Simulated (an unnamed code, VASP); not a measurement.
**One calculation of MgPd, two programs**

The input INCAR:

```
ALGO = Normal
EDIFF = 1E-6
ENCUT = 520
GGA = CA
ISIF = 2
ISMEAR = -1
LASPH = True
LCHARG = False
LREAL = False
LWAVE = False
NBANDS = 13
NELM = 60
PREC = Accurate
SIGMA = 0.1
```

File KPOINTS:

```
k-points
0
Gamma
  6 6 6
```

The input POSCAR:

```
MgPd
1.0
    3.1600000000      0.0000000000      0.0000000000
    0.0000000000      3.1600000000      0.0000000000
    0.0000000000      0.0000000000      3.1600000000
Mg Pd
1 1
Direct
    0.0301200000      0.0760700000      0.0069200000
    0.4913758228      0.5303400000      0.4926200000
```

Input for the unnamed code:

```yaml
crystal:
  lattice:
    - [3.16, 0.0, 0.0]
    - [0.0, 3.16, 0.0]
    - [0.0, 0.0, 3.16]
  atoms:
    - { symbol: Mg, position: [0.03012, 0.07607, 0.00692] }
    - { symbol: Pd, position: [0.4913758227848101, 0.53034, 0.49262] }
basis:
  ecutwfc: 540.0
  xc_grid: 2
kpoints:
  mp_grid:
    grid: [6, 6, 6]
hamiltonian:
  xc: lda
scf:
  convergence:
    dr2_threshold: 1.0e-09
  occupations:
    method: fermi_dirac
output:
  forces: true
  stress: true
```

Alike in both runs: task single point; functional LDA; k mesh 6 × 6 × 6; no spin polarisation.

```csv
,VASP,unnamed code
version,VASP 6.6.1,unnamed code
potentials or method,"VASP PAW LDA potentials, release 64 (Mg, Pd), cutoff 520 eV","plane waves, PAW"
occupations,"fermi-dirac, width 0.1 eV",fermi-dirac
valence electrons in the cell,12,28
```

|  | VASP | unnamed code | unnamed code less VASP |
| --- | --- | --- | --- |
| pressure (GPa) | -4.1 | -3.8 | +0.27 |
| traceless stress, the component that is largest in VASP (GPa) | 1.16 | 1.15 | -0.008 |
| rms of the force components (eV/Å) | 0.462 | 0.458 | -0.0038 |

LDA's correlation is that of Perdew and Zunger in VASP and of Perdew and Wang (1992) in the unnamed code. Atom by atom the forces differ by 0.004 eV/Å (rms over components). VASP's potentials hold 12 valence electrons a cell and the unnamed code's 28, so a difference there can come from the potentials and not from the codes. The unnamed code's warnings: stress scf threshold loose.
